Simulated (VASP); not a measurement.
# VCO3 (R-3c) in VASP: single point with r2SCAN

Aim: the single point of VCO3 with r2SCAN.

Everything below comes from runs of VASP 6.6.1. Logs are shortened: lines on timing, memory, paths and dates and some standing lists are left out, and cuts for length are marked.

## Step 1: The cell of the first run

Symmetry: R-3c, No. 167, trigonal system. Conventional cell: a = 4.596 Å, b = 4.596 Å, c = 15.222 Å, α = 90.00°, β = 90.00°, γ = 120.00°. V (site symmetry -3) has 6 O at 2.14 Å within 2.8 Å. Within 1.6 Å of C (site symmetry 32) lie 3 O at 1.19 Å. Within 1.6 Å of O (site symmetry 2) lie 1 C at 1.19 Å.

## Step 2: Single point, r2SCAN

POSCAR

```
VCO3
1.0
    2.2980304800      3.9803043000      0.0000000000
   -2.2980304800      3.9803043000      0.0000000000
   -2.2980304800      1.3267654200      5.0738803600
V C O
2 2 6
Direct
    0.0000000000      0.0000000000      0.0000000000
    0.5000000000      0.0000000000      0.5000000000
    0.2500000000      0.5000000000      0.7500000000
    0.7500000000      0.5000000000      0.2500000000
    0.5100000000      0.2400000000      0.7500000000
    0.2500000000      0.7600000000      0.7500000000
    0.9900000000      0.5000000000      0.7500000000
    0.4900000000      0.7600000000      0.2500000000
    0.7500000000      0.2400000000      0.2500000000
    0.0100000000      0.5000000000      0.2500000000
```

INCAR.step1

```
SYSTEM = VCO3
PREC = Accurate
ENCUT = 520
ISMEAR = -1
SIGMA = 0.1
LREAL = .False.
LASPH = .True.
NELM = 100
NBANDS = 46
GGA = PE
ALGO = Normal
EDIFF = 1E-4
LWAVE = .True.
LCHARG = .False.
```

INCAR.step2

```
SYSTEM = VCO3
PREC = Accurate
ENCUT = 520
EDIFF = 1E-7
ISMEAR = -1
SIGMA = 0.1
LREAL = .False.
LASPH = .True.
NELM = 100
ALGO = Normal
ISIF = 2
LWAVE = .False.
LCHARG = .True.
METAGGA = R2SCAN
LMIXTAU = .True.
LELF = .True.
LVHAR = .True.
NBANDS = 46
ISTART = 1
```

KPOINTS

```
Automatic mesh
0
Gamma
  7 7 7
  0 0 0
```

Potentials or basis: VASP PAW PBE potentials, release 64 (V_sv, C, O).

Launch:

```sh
cat potpaw_PBE.64/V_sv/POTCAR potpaw_PBE.64/C/POTCAR potpaw_PBE.64/O/POTCAR > POTCAR
cp INCAR.step1 INCAR
mpirun -np 1 vasp_std > vasp.out
cp INCAR.step2 INCAR
mpirun -np 1 vasp_std > vasp.out
```

OUTCAR:

```text
SYSTEM = VCO3
   PREC = Accurate
   ENCUT = 520
   EDIFF = 1E-7
   ISMEAR = -1
   LREAL = .False.
   LASPH = .True.
   NELM = 100
   ISIF = 2
   METAGGA = R2SCAN
   ISTART = 1

 ion  position               nearest neighbor table
   1  0.000  0.000  0.000-   5 2.14   8 2.14   6 2.14   9 2.14   7 2.14  10 2.14
   2  0.500  0.000  0.500-   5 2.14   8 2.14  10 2.14   7 2.14   6 2.14   9 2.14
   3  0.250  0.500  0.750-   6 1.19   7 1.19   5 1.19
   4  0.750  0.500  0.250-   9 1.19  10 1.19   8 1.19
   5  0.510  0.240  0.750-   3 1.19   2 2.14   1 2.14
   6  0.250  0.760  0.750-   3 1.19   1 2.14   2 2.14
   7  0.990  0.500  0.750-   3 1.19   2 2.14   1 2.14
   8  0.490  0.760  0.250-   4 1.19   2 2.14   1 2.14
   9  0.750  0.240  0.250-   4 1.19   1 2.14   2 2.14
  10  0.010  0.500  0.250-   4 1.19   2 2.14   1 2.14

  LATTYP: Found a trigonal (rhomboedric) cell.
 ALAT       =     5.7258634698
 COS(alpha) =     0.6778489224

  Lattice vectors:

 A1 = (   2.2980304800,   1.3267654200,   5.0738803600)
 A2 = (  -2.2980304800,   1.3267654200,   5.0738803600)
 A3 = (  -0.0000000000,  -2.6535388800,   5.0738803600)

Analysis of symmetry for initial positions (statically):
=====================================================================
 Subroutine PRICEL returns:
 Original cell was already a primitive cell.

 Routine SETGRP: Setting up the symmetry group for a
 trigonal (rhombohedral) supercell.

 Subroutine GETGRP returns: Found 12 space group operations
 (whereof  6 operations were pure point group operations)
 out of a pool of 12 trial point group operations.

The static configuration has the point symmetry S_6 .
 The point group associated with its full space group is D_3d.

Analysis of symmetry for dynamics (positions and initial velocities):
=====================================================================
 Subroutine PRICEL returns:
 Original cell was already a primitive cell.

 Routine SETGRP: Setting up the symmetry group for a
 trigonal (rhombohedral) supercell.

 Subroutine GETGRP returns: Found 12 space group operations
 (whereof  6 operations were pure point group operations)
 out of a pool of 12 trial point group operations.

The dynamic configuration has the point symmetry S_6 .
 The point group associated with its full space group is D_3d.

 Subroutine INISYM returns: Found 12 space group operations
 (whereof  6 operations are pure point group operations),
 and found     1 'primitive' translations

----------------------------------------------------------------------------------------

                                     Primitive cell

  volume of cell :      92.8202

  direct lattice vectors                    reciprocal lattice vectors
     2.298030480  3.980304300  0.000000000     0.217577619  0.125618536  0.065696005
    -2.298030480  3.980304300  0.000000000    -0.217577619  0.125618536 -0.131391811
    -2.298030480  1.326765420  5.073880360     0.000000000  0.000000000  0.197087816

  length of vectors
     4.596059879  4.596059879  5.725863470     0.259684428  0.283520449  0.197087816

  position of ions in fractional coordinates (direct lattice)
     0.000000000  0.000000000  0.000000000
     0.500000000  1.000000000  0.500000000
     0.250000000  0.500000000  0.750000000
     0.750000000  0.500000000  0.250000000
     0.510000000  0.240000000  0.750000000
     0.250000000  0.760000000  0.750000000
     0.990000000  0.500000000  0.750000000
     0.490000000  0.760000000  0.250000000
     0.750000000  0.240000000  0.250000000
     0.010000000  0.500000000  0.250000000

  ion indices of the primitive-cell ions
   primitive index   ion index
                 1           1
                 2           2
                 3           3
                 4           4
                 5           5
                 6           6
                 7           7
                 8           8
                 9           9
                10          10

----------------------------------------------------------------------------------------

 KPOINTS: Automatic mesh

Automatic generation of k-mesh.
 Grid dimensions read from file:
 generate k-points for:    7    7    7

 Generating k-lattice:

  Cartesian coordinates                     Fractional coordinates (reciprocal lattice)
     0.031082517  0.017945505  0.009385144     0.142857143  0.000000000  0.000000000
    -0.031082517  0.017945505 -0.018770259     0.000000000  0.142857143 -0.000000000
     0.000000000  0.000000000  0.028155402     0.000000000  0.000000000  0.142857143

  Length of vectors
     0.037097775  0.040502921  0.028155402

  Shift w.r.t. Gamma in fractional coordinates (k-lattice)
     0.000000000  0.000000000  0.000000000

 Subroutine IBZKPT returns following result:
 ===========================================

 Found     44 irreducible k-points:

 Following reciprocal coordinates:
            Coordinates               Weight
  0.000000  0.000000  0.000000      1.000000
  0.142857 -0.000000  0.000000      6.000000
  0.285714 -0.000000  0.000000      6.000000
  0.428571 -0.000000  0.000000      6.000000
 -0.000000  0.142857  0.000000      6.000000
  0.285714  0.142857  0.000000      6.000000
[... 16 lines left out ...]
  0.428571  0.285714  0.142857     12.000000
 -0.428571  0.285714  0.142857     12.000000
 [... further k-points ...]
   k-points           NKPTS =     44   k-points in BZ     NKDIM =     44   number of bands    NBANDS=     46
   number of dos      NEDOS =    301   number of ions     NIONS =     10
   total plane-waves  NPLWV =  62208
   dimension x,y,z NGX =    36 NGY =   36 NGZ =   48
   dimension x,y,z NGXF=    72 NGYF=   72 NGZF=   96
   ions per type =               2   2   6
   NGX,Y,Z   is equivalent  to a cutoff of  13.02, 13.02, 13.94 a.u.
   NGXF,Y,Z  is equivalent  to a cutoff of  26.04, 26.04, 27.87 a.u.
 SYSTEM =  VCO3
   PREC   = accura    normal or accurate (medium, high low for compatibility)
   ISTART =      1    job   : 0-new  1-cont  2-samecut
   ICHARG =      0    charge: 1-file 2-atom 10-const
   ISPIN  =      1    spin polarized calculation?
   LNONCOLLINEAR =      F non collinear calculations
   LSORBIT =      F    spin-orbit coupling
   LASPH  =      T    aspherical Exc in radial PAW
   ENCUT  =  520.0 eV  38.22 Ry    6.18 a.u.   8.55  8.55 10.65*2*pi/ulx,y,z
   NELM   =    100;   NELMIN=  2; NELMDL=  0     # of ELM steps
   EDIFF  = 0.1E-06   stopping-criterion for ELM
   LREAL  =      F    real-space projection
   EDIFFG = 0.1E-05   stopping-criterion for IOM
   NSW    =      0    number of steps for IOM
   IBRION =     -1    ionic relax: 0-MD 1-quasi-New 2-CG
   NFREE  =      0    steps in history (QN), initial steepest desc. (CG)
   ISIF   =      2    stress and relaxation
   ISYM   =      2    0-nonsym 1-usesym 2-fastsym
   POTIM  = 0.5000    time-step for ionic-motion
   TEBEG  =    0.0;   TEEND  =   0.0 temperature during run
   PSTRESS=    0.0 pullay stress
   NELECT =      70.0000    total number of electrons
   NUPDOWN=      -1.0000    fix difference up-down
   EMIN   =  10.00;   EMAX   =-10.00  energy-range for DOS
   EFERMI =   0.00;   METHOD = LEGACY
   ISMEAR =    -1;   SIGMA  =   0.10  broadening in eV -4-tet -1-fermi 0-gaus
   EFERMI_NEDOS =   21; number of points for ismear=-14 and -15
   IALGO  =     38    algorithm
   IMIX   =      4    mixing-type and parameters
     AMIX     =   0.40;   BMIX     =  1.00
     AMIX_MAG =   1.60;   BMIX_MAG =  1.00
  volume/ion in A,a.u.               =       9.28        62.64
  Fermi-wavevector in a.u.,A,eV,Ry     =   1.490139  2.815954 30.211926  2.220514
  Thomas-Fermi vector in A             =   2.602959
   LORBIT       =      0    0 simple, 1 ext, 2 COOP (PROOUT), +10 PAW based schemes
   METAGGA = R2SCAN    functional components
   LHFCALC =     F    Hartree Fock is set to
   AEXX    =    0.0000 exact exchange contribution
   IVDW    =     0    specifies the selected vdW correction
   LEPSILON=     F    determine dielectric tensor
   LRPA    =     F    only Hartree local field effects (RPA)
 non-spin polarized calculation
  energy-cutoff  :      520.00
  volume of cell :       92.82
 maximum number of plane-waves:      2527
 NGX is ok and might be reduce to    36
   NGX = 17   NGY = 17   NGZ = 21

 number of electron      69.9999990 magnetization

 Free energy of the ion-electron system (eV)
  ---------------------------------------------------
  ext. energy  EPLUGINS =         0.00000000
  ---------------------------------------------------
  free energy    TOTEN  =       -95.20934955 eV

  energy without entropy =      -94.64139434  energy(sigma->0) =      -94.92537195

 E-fermi :   7.7344     XC(G=0): -11.9980

 val. band max:        7.7341721859   @ k =  -0.2857   0.0000   0.1429
 cond. band min:       7.7410298834   @ k =   0.0000  -0.4286   0.1429
 fundamental gap:      0.0068576974
 Fermi energy:         7.7344415438

 k-point     1 :       0.0000    0.0000    0.0000
  band No.  band energies     occupation
      1     -59.5904      2.00000
      2     -59.5868      2.00000
      3     -32.5153      2.00000
      4     -32.4690      2.00000
      5     -32.3641      2.00000
      6     -32.3641      2.00000
[... 38 lines left out ...]
     45      11.3830      0.00000
     46      14.7297      0.00000

 k-point     2 :       0.1429   -0.0000    0.0000
  band No.  band energies     occupation
      1     -59.5902      2.00000
      2     -59.5870      2.00000
      3     -32.5127      2.00000
      4     -32.4711      2.00000
      5     -32.3637      2.00000
      6     -32.3634      2.00000
[... 38 lines left out ...]
     45      11.3505      0.00000
     46      14.9730      0.00000

 k-point     3 :       0.2857   -0.0000    0.0000
  band No.  band energies     occupation
      1     -59.5897      2.00000
      2     -59.5875      2.00000
      3     -32.5056      2.00000
      4     -32.4770      2.00000
      5     -32.3625      2.00000
      6     -32.3614      2.00000
[... 1018 lines left out ...]
     45      12.3620      0.00000
     46      15.0722      0.00000

 k-point    24 :      -0.4286    0.2857    0.1429
  band No.  band energies     occupation
      1     -59.5888      2.00000
      2     -59.5882      2.00000
      3     -32.4954      2.00000
      4     -32.4880      2.00000
      5     -32.3661      2.00000
      6     -32.3631      2.00000
[... 38 lines left out ...]
     45      13.2484      0.00000
     46      14.2228      0.00000

 [... further k-points ...]
[... 5 lines left out ...]
  --------------------------------------------------------------------------------------
  -------------------------------------------------------------------------------------
  Total       30.9461677     30.9461483     -5.2748143     -0.0000000      0.0000028     -0.0000000
  in kB      534.1646928    534.1643577    -91.0490634     -0.0000000      0.0000481     -0.0000000
  external PRESSURE =     325.7599957 kB  Pullay stress =       0.0000000 kB

 VOLUME and BASIS-vectors are now :
 -----------------------------------------------------------------------------
  energy-cutoff  :      520.00
  volume of cell :       92.82
      direct lattice vectors                 reciprocal lattice vectors
     2.298030480  3.980304300  0.000000000     0.217577619  0.125618536  0.065696005
    -2.298030480  3.980304300  0.000000000    -0.217577619  0.125618536 -0.131391811
    -2.298030480  1.326765420  5.073880360     0.000000000  0.000000000  0.197087816

 POSITION                                       TOTAL-FORCE (eV/Angst)
 -----------------------------------------------------------------------------------
      0.00000      0.00000      0.00000        -0.000000      0.000000      0.000000
      0.00000      2.65353      2.53694        -0.000000      0.000000      0.000000
     -2.29803      3.98030      3.80541        -0.000000     -0.000000      0.000000
      0.00000      5.30707      1.26847        -0.000000      0.000000     -0.000000
     -1.10305      3.98030      3.80541         9.079648      0.000000     -0.000000
     -2.89552      5.01518      3.80541        -4.539824      7.863204      0.000000
     -0.59749      6.92573      3.80541        -4.539824     -7.863204      0.000000
     -1.19498      5.30707      1.26847        -9.079648      0.000000      0.000000
      0.59749      4.27219      1.26847         4.539824     -7.863204     -0.000000
     -1.70054      2.36165      1.26847         4.539824      7.863204      0.000000
 -----------------------------------------------------------------------------------
    total drift:                                0.000000      0.000000      0.000000

  FREE ENERGIE OF THE ION-ELECTRON SYSTEM (eV)
  ---------------------------------------------------
  free  energy   TOTEN  =       -95.2093495537 eV

  energy  without entropy=      -94.6413943407  energy(sigma->0) =      -94.92537195
```

Wall time 8.5 min (1 thread of Intel Xeon Platinum 8488C (Sapphire Rapids), shared host); peak memory 0.34 GiB.

Results:

```
Free energy            : -95.2093 eV
Pressure               : 32.6 GPa
Largest force          : 9.080 eV/Å
Band gap on the k mesh : zero (band 35 reaches 7.79 eV, above the bottom of band 36 at 7.70 eV)
```

Forces on the atoms (eV/Å):
```
V    0.000  0.000  0.000
V    0.000  0.000  0.000
C    0.000  0.000  0.000
C    0.000  0.000  0.000
O    9.080  0.000  0.000
O   -4.540  7.863  0.000
O   -4.540 -7.863  0.000
O   -9.080  0.000  0.000
O    4.540 -7.863  0.000
O    4.540  7.863  0.000
```

Levels at points of the mesh, in eV from the Fermi level:
```
           k point  band 32  band 33  band 34  band 35  band 36  band 37  band 38  band 39
(0.00, 0.00, 0.00)    -5.21    -0.06    -0.06    -0.06     0.06     0.13     0.13     2.01
```

Caveat: the PAW data sets were made with another functional, which shifts forces and pressure a little; the run has no spin polarisation; semilocal functionals often make such compounds metallic where correlation or magnetic order opens a gap, which also shifts bond lengths. With open d or f shells a metallic result of r2SCAN can be an artefact of self-interaction; +U or a hybrid may open a gap.
